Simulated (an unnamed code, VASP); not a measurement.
Two plane-wave programs on CdTe

```xyz
4
Lattice="4.6795 0.0000 0.0000 -2.3398 4.0526 0.0000 0.0000 0.0000 18.5599" Properties=species:S:1:pos:R:3 pbc="T T T"
Cd    0.0000    2.7017    5.0299
Cd   -2.8597    5.8538    9.9599
Te    2.3398    1.3509    4.5000
Te   -0.5199    4.5029    9.4299
```

Alike in both runs: task single point; functional PBE; dispersion D3(BJ); k mesh 6 × 6 × 1; occupations gaussian, width 0.05 eV; no spin polarisation.

|  | VASP | unnamed code |
| --- | --- | --- |
| version | VASP 6.6.1 | unnamed code |
| potentials or method | VASP PAW PBE potentials, release 64 (Cd, Te) | scalar-relativistic, plane waves, PAW |
| plane-wave cutoff (eV) | 400 | 420 |
| valence electrons in the cell | 36 | 72 |

The unnamed code gave:

| Item | Value |
| --- | --- |
| gap on the k mesh at the Fermi level (eV) | 0.56 |
| least direct gap on the mesh (eV) | 0.56 |
| rms of the force components (eV/Å) | 0.034 |

Q: Estimate VASP's values.

A: gap on the k mesh at the Fermi level (eV): 0.55; least direct gap on the mesh (eV): 0.55; rms of the force components (eV/Å): 0.036.

VASP's potentials hold 36 valence electrons a cell and the unnamed code's 72, so a difference there can come from the potentials and not from the codes.

Spin-orbit coupling is off throughout.

Cost of the runs:

- unnamed code: 26 s of wall time on 1 thread of an Arm Neoverse V2, started by `dft run input.yaml --threads 1 --pin off --max-ram 3072MiB --backend cpu --events-out ev --progress --plain --runs-dir out`.

Each time is that of a single run on a shared host, so it is rough. A run may also have computed things that aren't shown. The unnamed code was a development build.
